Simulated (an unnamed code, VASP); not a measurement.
**Mg in VASP and in the unnamed code**

```
Mg
1.0
     3.20927    0.00000    0.00000
    -1.60464    2.77931    0.00000
     0.00000    0.00000    5.21033
Mg
2
Direct
  0.28120 0.62850 0.22121
  0.66667 0.33333 0.75000
```

Alike in both runs: task single point; functional PBE; k mesh 18 × 18 × 10; occupations gaussian, width 0.15 eV; no spin polarisation.

```csv
,VASP,unnamed code
version,VASP 6.6.1,unnamed code
potentials or method,"VASP PAW PBE potentials, release 64 (Mg)","scalar-relativistic, plane waves, PAW"
plane-wave cutoff (eV),520,420
valence electrons in the cell,4,20
```

VASP gave:

| Quantity | Value |
| --- | --- |
| gap on the k mesh at the Fermi level (eV) | none |
| pressure (GPa) | -0.2 |
| traceless stress, the component that is largest in VASP (GPa) | -0.43 |
| rms of the force components (eV/Å) | 0.243 |

Task: What did the unnamed code give for the same quantities?

Result: gap on the k mesh at the Fermi level (eV): none; pressure (GPa): -0.1; traceless stress, the component that is largest in VASP (GPa): -0.43; rms of the force components (eV/Å): 0.243.

Atom by atom the forces differ by 0.000 eV/Å (rms over components). A gap of «none» marks a metal or a gap that the smearing closes. VASP's potentials hold 4 valence electrons a cell and the unnamed code's 20, so a difference there can come from the potentials and not from the codes.

How long it took:

- unnamed code: 30 s of wall time on 1 thread of a virtual AMD Turin (Zen 5), started by `dft run input.yaml --threads 1 --pin off --max-ram 2560MiB --backend cpu --events-out ev --progress --plain --runs-dir out`.

Each run was timed once on a shared host, so it is rough. A run may also have computed things that aren't shown. The unnamed code was a development build.
